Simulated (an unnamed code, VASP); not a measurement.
**SrCl2 in VASP and in the unnamed code**

POSCAR

```
SrCl2
1.0
    0.0000000000      3.4883500000      3.4883500000
    3.4883500000      0.0000000000      3.4883500000
    3.4883500000      3.4883500000      0.0000000000
Sr Cl
1 2
Direct
    0.0000000000      0.0000000000      0.0000000000
    0.7500000000      0.7500000000      0.7500000000
    0.2500000000      0.2500000000      0.2500000000
```

INCAR.step1

```
PREC = Accurate ; ENCUT = 400
EDIFF = 1E-5 ; ISMEAR = -1
SIGMA = 0.05 ; LREAL = F
LASPH = T ; NELM = 120
ALGO = Normal ; ISIF = 2
LWAVE = T ; GGA = PE
NBANDS = 19 ; GGA_COMPAT = F
```

INCAR.step2

```
PREC = Accurate ; ENCUT = 400
EDIFF = 1E-6 ; ISMEAR = -1
SIGMA = 0.05 ; LREAL = F
LASPH = T ; NELM = 120
ALGO = Normal ; ISIF = 2
LWAVE = F ; LCHARG = T
GGA = PE ; LHFCALC = T
AEXX = 0.25 ; HFSCREEN = 0.2
PRECFOCK = Normal ; LELF = T
LVHAR = T ; ISTART = 1
NBANDS = 19 ; GGA_COMPAT = F
```

File KPOINTS:

```
Automatic mesh
0
Gamma
  4 4 4
```

input.yaml

```yaml
crystal:
  lattice:
    - [0.0, 3.48835, 3.48835]
    - [3.48835, 0.0, 3.48835]
    - [3.48835, 3.48835, 0.0]
  atoms:
    - { symbol: Sr, position: [0.0, 0.0, 0.0] }
    - { symbol: Cl, position: [0.75, 0.75, 0.75] }
    - { symbol: Cl, position: [0.25, 0.25, 0.25] }
hamiltonian:
  xc: { exchange: pbe, correlation: pbe, exx: { coeff: 0.25, omega: 0.2 } }
  pseudopotentials: { kind: paw }
kpoints:
  mp_grid: { grid: [4, 4, 4] }
scf:
  occupations: { method: fermi_dirac, width: 0.05 }
output:
  forces: true
  stress: true
  eigenvalues: true
```

Alike in both runs: task single point; functional PBE-based screened hybrid with a share of 0.25 of exact exchange and HFSCREEN = 0.2; k mesh 4 × 4 × 4; occupations fermi-dirac, width 0.05 eV; no spin polarisation.

|  | VASP | unnamed code |
| --- | --- | --- |
| version | VASP 6.6.1 | unnamed code |
| potentials or method | VASP PAW PBE potentials, release 64 (Sr_sv, Cl) | unnamed-code PAW |
| plane-wave cutoff (eV) | 400 | 420 |
| valence electrons in the cell | 24 | 24 |

|  | VASP | unnamed code | unnamed code less VASP |
| --- | --- | --- | --- |
| gap on the k mesh at the Fermi level (eV) | 6.64 | 6.65 | +0.010 |
| least direct gap on the mesh (eV) | 6.84 | 6.85 | +0.014 |
| pressure (GPa) | 0.5 | 0.5 | -0.04 |

VASP's potentials were made for PBE, not for PBE-based screened hybrid. With one functional, cell and mesh, what is left measures potentials, basis and numerics.

Run times:

|  | VASP | unnamed code |
| --- | --- | --- |
| wall time | not given | 9 s |
| run on | 1 core | 2 threads |
| processor | virtual AMD Turin | Arm Neoverse V2 |
| launch command | `mpirun -np 1 vasp_std > vasp.out` | `dft run input.yaml --threads 2 --pin off --max-ram 5632MiB --backend cpu --events-out ev --progress --plain --runs-dir out` |

Each time is that of a single run on a shared host, so it is rough. A time includes anything else that the run computed. The unnamed code was a development build.
